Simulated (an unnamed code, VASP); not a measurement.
**One calculation of Ba, two programs**

```
CELL_PARAMETERS angstrom
1.79860 -3.35800 0.00000
1.79860 3.35800 0.00000
0.00000 0.00000 5.24400
ATOMIC_POSITIONS crystal
Ba 0.00000 0.00000 0.00000
```

Change from the starting cell: strain -0.080 along x and y, -0.080 along z, atoms carried along.

Alike in both runs: task single point; functional PBEsol; k mesh 14 × 14 × 8; occupations gaussian, width 0.15 eV; no spin polarisation.

|  | VASP | unnamed code |
| --- | --- | --- |
| version | VASP 6.6.1 | unnamed code |
| potentials or method | VASP PAW PBE potentials, release 64 (Ba_sv) | scalar-relativistic, plane waves, PAW |
| plane-wave cutoff (eV) | 500 | 420 |
| valence electrons in the cell | 10 | 10 |

```tsv
	VASP	unnamed code	unnamed code less VASP
gap on the k mesh at the Fermi level (eV)	none	none	-
pressure (GPa)	1.4	1.2	-0.17
traceless stress, the component that is largest in VASP (GPa)	-5.10	-4.92	+0.177
```

VASP's potentials were made for PBE, not for PBEsol. A gap of «none» marks a metal or a gap that the smearing closes.

Neither program's run includes spin-orbit coupling.

Cost of the runs:

- unnamed code: 12 s of wall time on 1 thread of an Arm Neoverse V1, started by `dft run input.yaml --threads 1 --pin off --max-ram 2560MiB --backend cpu --events-out ev --progress --plain --runs-dir out`.

Each run was timed once on a shared host, so it is rough. A run may also have computed things that aren't shown. The unnamed code was a development build. These times show the scale of the cost.
